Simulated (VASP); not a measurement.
# Ru in VASP: notebook, part 2 of 2

VASP 6.6.1. Earlier steps stand in the parts before.

## Step 5: Single point, PBE (volume scaled by 1.02)

Contents of INCAR:

```
SYSTEM = Ru
  PREC = Accurate
  ENCUT = 520
  EDIFF = 1E-6
  ISMEAR = -1
  SIGMA = 0.03
  LREAL = .False.
  LASPH = .True.
  NELM = 100
  ALGO = Normal
  ISIF = 2
  LWAVE = .False.
  LCHARG = .False.
  GGA = PE
  NBANDS = 21
```

Contents of KPOINTS:

```
Automatic mesh
0
Gamma
  10 10 10
  0 0 0
```

Contents of POSCAR:

```
Ru
1.0
    0.0000000000      2.7450456750      2.7450456750
    2.7450456750      0.0000000000      2.7450456750
    2.7450456750      2.7450456750      0.0000000000
Ru
2
Direct
    0.0000000000      0.0000000000      0.0000000000
    0.2500000000      0.2500000000      0.2500000000
```

Potentials or basis: VASP PAW PBE potentials, release 64 (Ru_pv).

The run is started by

```
$ cat potpaw_PBE.64/Ru_pv/POTCAR > POTCAR
$ mpirun -np 1 vasp_std > vasp.out
```

OUTCAR:

```text
SYSTEM = Ru
   PREC = Accurate
   ENCUT = 520
   EDIFF = 1E-6
   ISMEAR = -1
   LREAL = .False.
   LASPH = .True.
   NELM = 100
   ISIF = 2
   GGA = PE

 ion  position               nearest neighbor table
   1  0.000  0.000  0.000-   2 2.38   2 2.38   2 2.38   2 2.38
   2  0.250  0.250  0.250-   1 2.38   1 2.38   1 2.38   1 2.38

  LATTYP: Found a face centered cubic cell.
 ALAT       =     5.4900913500

  Lattice vectors:

 A1 = (   0.0000000000,   2.7450456750,   2.7450456750)
 A2 = (   2.7450456750,   0.0000000000,   2.7450456750)
 A3 = (   2.7450456750,   2.7450456750,   0.0000000000)

Analysis of symmetry for initial positions (statically):
=====================================================================
 Subroutine PRICEL returns:
 Original cell was already a primitive cell.

 Routine SETGRP: Setting up the symmetry group for a
 face centered cubic supercell.

 Subroutine GETGRP returns: Found 48 space group operations
 (whereof 24 operations were pure point group operations)
 out of a pool of 48 trial point group operations.

The static configuration has the point symmetry T_d .
 The point group associated with its full space group is O_h .

Analysis of symmetry for dynamics (positions and initial velocities):
=====================================================================
 Subroutine PRICEL returns:
 Original cell was already a primitive cell.

 Routine SETGRP: Setting up the symmetry group for a
 face centered cubic supercell.

 Subroutine GETGRP returns: Found 48 space group operations
 (whereof 24 operations were pure point group operations)
 out of a pool of 48 trial point group operations.

The dynamic configuration has the point symmetry T_d .
 The point group associated with its full space group is O_h .

 Subroutine INISYM returns: Found 48 space group operations
 (whereof 24 operations are pure point group operations),
 and found     1 'primitive' translations

----------------------------------------------------------------------------------------
[... 99 lines left out ...]
   ISIF   =      2    stress and relaxation
   ISYM   =      2    0-nonsym 1-usesym 2-fastsym
   POTIM  = 0.5000    time-step for ionic-motion
   TEBEG  =    0.0;   TEEND  =   0.0 temperature during run
   PSTRESS=    0.0 pullay stress
   NELECT =      28.0000    total number of electrons
   NUPDOWN=      -1.0000    fix difference up-down
   EMIN   =  10.00;   EMAX   =-10.00  energy-range for DOS
   EFERMI =   0.00;   METHOD = LEGACY
   ISMEAR =    -1;   SIGMA  =   0.03  broadening in eV -4-tet -1-fermi 0-gaus
   EFERMI_NEDOS =   21; number of points for ismear=-14 and -15
   IALGO  =     38    algorithm
   IMIX   =      4    mixing-type and parameters
     AMIX     =   0.40;   BMIX     =  1.00
     AMIX_MAG =   1.60;   BMIX_MAG =  1.00
  volume/ion in A,a.u.               =      20.68       139.59
  Fermi-wavevector in a.u.,A,eV,Ry     =   1.437368  2.716231 28.109996  2.066026
  Thomas-Fermi vector in A             =   2.556453
   LORBIT       =      0    0 simple, 1 ext, 2 COOP (PROOUT), +10 PAW based schemes
   GGA     = PE    functional components
[... 5 lines left out ...]
 non-spin polarized calculation
  energy-cutoff  :      520.00
  volume of cell :       41.37
 maximum number of plane-waves:      1139
 NGX is ok and might be reduce to    30
   NGX = 15   NGY = 15   NGZ = 15

 number of electron      27.9999994 magnetization

 Free energy of the ion-electron system (eV)
  ---------------------------------------------------
  ext. energy  EPLUGINS =         0.00000000
  ---------------------------------------------------
  free energy    TOTEN  =       -16.09062967 eV

  energy without entropy =      -16.08604953  energy(sigma->0) =      -16.08833960

 E-fermi :   6.7823     XC(G=0): -11.2296

 val. band max:        6.7208183171   @ k =   0.2000   0.2000   0.0000
 cond. band min:       6.7917206201   @ k =   0.4000   0.3000   0.0000
 fundamental gap:      0.0709023030
 Fermi energy:         6.7822778109

 k-point     1 :       0.0000    0.0000    0.0000
  band No.  band energies     occupation
      1     -36.3050      2.00000
      2     -36.3050      2.00000
      3     -36.3050      2.00000
      4     -35.4770      2.00000
      5     -35.4770      2.00000
      6     -35.4770      2.00000
[... 565 lines left out ...]
     20      13.5788      0.00000
     21      17.6512      0.00000

 [... further k-points ...]
[... 5 lines left out ...]
  --------------------------------------------------------------------------------------
  -------------------------------------------------------------------------------------
  Total       -0.7422321     -0.7422321     -0.7422321     -0.0000000     -0.0000000      0.0000000
  in kB      -28.7456129    -28.7456129    -28.7456129     -0.0000000     -0.0000000      0.0000000
  external PRESSURE =     -28.7456129 kB  Pullay stress =       0.0000000 kB

 VOLUME and BASIS-vectors are now :
 -----------------------------------------------------------------------------
  energy-cutoff  :      520.00
  volume of cell :       41.37
      direct lattice vectors                 reciprocal lattice vectors
     0.000000000  2.745045675  2.745045675    -0.182146332  0.182146332  0.182146332
     2.745045675  0.000000000  2.745045675     0.182146332 -0.182146332  0.182146332
     2.745045675  2.745045675  0.000000000     0.182146332  0.182146332 -0.182146332

 POSITION                                       TOTAL-FORCE (eV/Angst)
 -----------------------------------------------------------------------------------
      0.00000      0.00000      0.00000         0.000000      0.000000      0.000000
      1.37252      1.37252      1.37252        -0.000000     -0.000000     -0.000000
 -----------------------------------------------------------------------------------
    total drift:                                0.000000     -0.000000      0.000000

  FREE ENERGIE OF THE ION-ELECTRON SYSTEM (eV)
  ---------------------------------------------------
  free  energy   TOTEN  =       -16.0906296703 eV

  energy  without entropy=      -16.0860495277  energy(sigma->0) =      -16.08833960
```

OSZICAR:

```text
N       E                     dE             d eps       ncg     rms          rms(c)
DAV:   1     0.287352401246E+03    0.28735E+03   -0.16956E+04  1974   0.136E+03
DAV:   2    -0.109547412641E+02   -0.29831E+03   -0.28894E+03  2089   0.417E+02
DAV:   3    -0.165831321159E+02   -0.56284E+01   -0.55863E+01  2249   0.652E+01
DAV:   4    -0.166426155288E+02   -0.59483E-01   -0.59465E-01  2600   0.613E+00
DAV:   5    -0.166436780891E+02   -0.10626E-02   -0.10624E-02  2424   0.632E-01    0.111E+01
DAV:   6    -0.161243618521E+02    0.51932E+00   -0.15921E+00  2059   0.112E+01    0.358E+00
DAV:   7    -0.160978148834E+02    0.26547E-01   -0.47835E-02  2379   0.188E+00    0.151E+00
DAV:   8    -0.160905516871E+02    0.72632E-02   -0.12259E-02  2069   0.934E-01    0.102E-01
DAV:   9    -0.160905857673E+02   -0.34080E-04   -0.30334E-04  2394   0.164E-01    0.490E-02
DAV:  10    -0.160906298130E+02   -0.44046E-04   -0.33370E-05  2202   0.457E-02    0.335E-03
DAV:  11    -0.160906296703E+02    0.14271E-06   -0.79891E-07  1863   0.591E-03
   1 F= -.16090630E+02 E0= -.16088340E+02  d E =-.458014E-02
```

stdout:

```text
POSCAR found type information on POSCAR Ru
 POSCAR found :  1 types and       2 ions
 scaLAPACK will be used
 LDA part: xc-table for (Slater+PW92), standard interpolation
 POSCAR, INCAR and KPOINTS ok, starting setup
 FFT: planning ... GRIDC
 FFT: planning ... GRID_SOFT
 FFT: planning ... GRID
 WAVECAR not read
 entering main loop
```

Run time: 60 s. Hardware: 1 thread of Intel Xeon 8259CL, shared host; peak memory 0.18 GiB.

Results:

| Quantity | Value |
| --- | --- |
| Free energy | -16.0906 eV |
| Pressure | -2.9 GPa |
| Band gap on the k mesh | zero (band 14 reaches 7.24 eV, above the bottom of band 15 at 6.30 eV) |

Levels at points of the mesh, in eV from the Fermi level:
```
           k point  band 10  band 11  band 12  band 13  band 14  band 15  band 16  band 17  band 18  band 19
(0.00, 0.00, 0.00)    -3.12    -3.12    -3.12    -0.46    -0.46    -0.46     1.78     1.78    10.93    10.93
(0.50, 0.00, 0.00)    -3.35    -3.35    -3.14    -0.35     0.20     0.20     1.35     1.35     2.98    10.25
(0.50, 0.50, 0.00)    -3.32    -1.38    -1.38    -1.22    -1.22     1.63     1.63     3.29     3.29     5.15
```

## Step 6: Single point, PBE (volume scaled by 1.06)

Contents of INCAR:

```
PREC = Accurate
ENCUT = 520
EDIFF = 1E-6
ISMEAR = -1
SIGMA = 0.03
LREAL = F
LASPH = T
NELM = 100
ALGO = Normal
ISIF = 2
LWAVE = F
LCHARG = F
GGA = PE
NBANDS = 21
```

Contents of KPOINTS:

```
Automatic mesh
0
Gamma
  10 10 10
```

Contents of POSCAR:

```
Ru
1.0
    0.0000000000      2.7804695263      2.7804695263
    2.7804695263      0.0000000000      2.7804695263
    2.7804695263      2.7804695263      0.0000000000
Ru
2
Direct
    0.0000000000      0.0000000000      0.0000000000
    0.2500000000      0.2500000000      0.2500000000
```

Potentials or basis: VASP PAW PBE potentials, release 64 (Ru_pv).

The run is started by

```
$ cat potpaw_PBE.64/Ru_pv/POTCAR > POTCAR
$ mpirun -np 1 vasp_std > vasp.out
```

Wall time 59 s (1 thread of Intel Xeon 8259CL, shared host); peak memory 0.19 GiB.

Results (log left out):

* Free energy: -16.0347 eV
* Pressure: -8.1 GPa
* Band gap on the k mesh: zero (band 14 reaches 6.75 eV, above the bottom of band 15 at 5.85 eV)

Levels at points of the mesh, in eV from the Fermi level:
```csv
k point,band 10,band 11,band 12,band 13,band 14,band 15,band 16,band 17,band 18,band 19
"(0.00, 0.00, 0.00)",-3.00,-3.00,-3.00,-0.44,-0.44,-0.44,1.67,1.67,10.96,10.96
"(0.50, 0.00, 0.00)",-3.17,-3.17,-3.05,-0.30,0.18,0.18,1.27,1.27,2.84,9.93
"(0.50, 0.50, 0.00)",-3.17,-1.37,-1.37,-1.15,-1.15,1.54,1.54,3.17,3.17,5.05
```

## Step 7: Summary

```csv
cell,gap on the mesh (eV),pressure (GPa)
"a = 3.857 Å, angles 60.0°, 2 atoms",none,0.7
"a = 3.778 Å, angles 60.0°, 2 atoms",none,12.0
"a = 3.831 Å, angles 60.0°, 2 atoms",none,3.8
"a = 3.882 Å, angles 60.0°, 2 atoms",none,-2.9
"a = 3.932 Å, angles 60.0°, 2 atoms",none,-8.1
```

Alike in all rows: task single point; level PBE; potentials or basis VASP PAW PBE potentials, release 64 (Ru_pv); no spin polarisation; k mesh 10 × 10 × 10; cutoff (eV) 520; smearing fermi-dirac 0.03 eV.

Caveats: forces of over 1 eV/Å act on the atoms, so gaps and moduli don't describe the material at rest (some runs).

Absolute energies hang on the potentials; compare differences alone.
